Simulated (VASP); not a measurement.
Set up this calculation in VASP 6.6.1, as the native input.

```
Task                   : single point
Functional             : r2SCAN
Potentials or basis    : VASP PAW PBE potentials, release 64 (Lu)
Cutoff                 : 520 eV
k mesh                 : 8 × 8 × 8
Occupations            : methfessel-paxton, width 0.05 eV
Spin                   : no spin polarisation
Dipole correction      : no
Further INCAR settings : ALGO = Normal; EDIFF = 1e-07; NBANDS = 18
```

Lu:

```
Lu
1.0
    -1.65580    1.65580    1.65580
     1.65580   -1.65580    1.65580
     1.65580    1.65580   -1.65580
Lu
1
Direct
  0.00000 0.00000 0.00000
```

This isn't the form of Lu at room conditions, which is hcp.

One way to write it, as run:

POSCAR

```
Lu
1.0
   -1.6558015810      1.6558015810      1.6558015810
    1.6558015810     -1.6558015810      1.6558015810
    1.6558015810      1.6558015810     -1.6558015810
Lu
1
Direct
    0.0000000000      0.0000000000      0.0000000000
```

INCAR.step1

```
SYSTEM = Lu
  ALGO = Normal
  EDIFF = 1E-4
  ENCUT = 520
  GGA = PE
  ISMEAR = 1
  LASPH = .TRUE.
  LCHARG = .FALSE.
  LREAL = .FALSE.
  LWAVE = .TRUE.
  NBANDS = 18
  NELM = 60
  PREC = Accurate
  SIGMA = 0.05
```

INCAR.step2

```
SYSTEM = Lu
  ALGO = Normal
  EDIFF = 1E-7
  ENCUT = 520
  ISIF = 2
  ISMEAR = 1
  ISTART = 1
  LASPH = .TRUE.
  LCHARG = .FALSE.
  LMIXTAU = .TRUE.
  LREAL = .FALSE.
  LWAVE = .FALSE.
  METAGGA = R2SCAN
  NBANDS = 18
  NELM = 60
  PREC = Accurate
  SIGMA = 0.05
```

KPOINTS

```
k-points
0
G
  8 8 8
  0 0 0
```

Potentials or basis: VASP PAW PBE potentials, release 64 (Lu).

Launch:

```bash
$ cat potpaw_PBE.64/Lu/POTCAR > POTCAR
$ cp INCAR.step1 INCAR
$ mpirun -np 1 vasp_std > vasp.out
$ cp INCAR.step2 INCAR
$ mpirun -np 1 vasp_std > vasp.out
```

Results of the run:

```yaml
Pressure: 46.6 GPa
Band_gap_on_the_k_mesh: zero (an odd number of electrons rules out a gap without spin polarisation)
```

Caveat: the cell stands under pressure; the PAW data sets were made with another functional, which shifts forces and pressure a little; spin-orbit coupling is left out, which moves the levels of the heavy elements.

Wall time 32 s on 1 thread of Intel Xeon 8481C, with other jobs on the host, peak memory 0.16 GiB.
